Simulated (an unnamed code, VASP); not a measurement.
SbP5 in VASP and in the unnamed code

```
Sb P
1.0
     4.96522    0.00000    0.00000
    -2.48261    4.30001    0.00000
     0.00000    0.00000    4.87026
Sb P
1 5
Cartesian
  0.0000 0.0000 0.0000
  2.4826 0.0000 2.4351
  1.2413 2.1500 2.4351
  -1.2413 2.1500 2.4351
  0.0000 2.8667 0.0000
  2.4826 1.4333 0.0000
```

Change from the starting cell: species swapped into the TmNi5 type (P6/mmm, No. 191).

Alike in both runs: functional PBE; k mesh 6 × 6 × 4; occupations gaussian, width 0.1 eV; no spin polarisation.

The unnamed code relaxed the structure, and its values are those at the end. VASP's run is a single point on that final structure, the one shown.

```csv
,VASP,unnamed code
version,VASP 6.6.1,unnamed code
potentials or method,"VASP PAW PBE potentials, release 64 (Sb, P)","scalar-relativistic, plane waves, PAW"
plane-wave cutoff (eV),520,420
valence electrons in the cell,30,40
```

```tsv
	VASP	unnamed code	unnamed code less VASP
gap on the k mesh at the Fermi level (eV)	none	none	-
pressure (GPa)	-0.2	0.0	+0.21
```

A gap of «none» marks a metal or a gap that the smearing closes. VASP's potentials hold 30 valence electrons a cell and the unnamed code's 40, so a difference there can come from the potentials and not from the codes.

Neither program's run includes spin-orbit coupling.

How long it took:

|  | VASP | unnamed code |
| --- | --- | --- |
| wall time | not given | 23 s |
| run on | 1 core | 1 thread |
| processor | Intel Xeon 6975P-C (Granite Rapids) | Intel Xeon at 2.7 GHz |
| launch command | `mpirun -np 1 vasp_std > vasp.out` | `dft run input.yaml --threads 1 --pin off --max-ram 2560MiB --backend cpu --events-out ev --progress --plain --runs-dir out` |

Each time is that of a single run on a shared host, so it is rough. The unnamed code's time covers its whole relaxation, of 4 steps. The unnamed code was a development build. These times show the scale of the cost.
